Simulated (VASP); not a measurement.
Set up this calculation in VASP 6.6.1, as the native input.

```
Task                   : single point
Functional             : PBE
Potentials or basis    : VASP PAW PBE potentials, release 64 (Mo_sv)
Cutoff                 : 500 eV
k mesh                 : 16 × 16 × 16
Occupations            : fermi-dirac, width 0.1 eV
Spin                   : no spin polarisation
Dipole correction      : no
Further INCAR settings : ALGO = Normal; EDIFF = 1e-06; NBANDS = 13
```

The structure of Mo lies in POSCAR:

```
Mo
1.0
    2.4280106928      0.0000000000      0.0000000000
    0.0000000000      2.4280106928      0.0000000000
    0.0000000000      0.0000000000      2.4280106928
Mo
1
Direct
    0.0000000000      0.0000000000      0.0000000000
```

This isn't the form of Mo at room conditions, which is bcc.

These files were run (other wordings do the same):

INCAR

```
ALGO = Normal
EDIFF = 1E-6
ENCUT = 500
GGA = PE
GGA_COMPAT = False
ISIF = 2
ISMEAR = -1
LASPH = True
LCHARG = False
LREAL = False
LWAVE = False
NBANDS = 13
NELM = 120
PREC = Accurate
SIGMA = 0.1
```

KPOINTS

```
k-points
0
Gamma
  16 16 16
```

Potentials or basis: VASP PAW PBE potentials, release 64 (Mo_sv).

Launch:

```sh
$ cat potpaw_PBE.64/Mo_sv/POTCAR > POTCAR
$ mpirun -np 1 vasp_std > vasp.out
```

Results of the run:

* Pressure: 61.4 GPa
* Band gap on the k mesh: zero (bands 7 and 8 overlap by 2.91 eV)

Caveat: the cell stands under pressure.

Wall time 21 s on 1 thread of Intel Xeon 8481C, with other jobs on the host, peak memory 0.14 GiB.
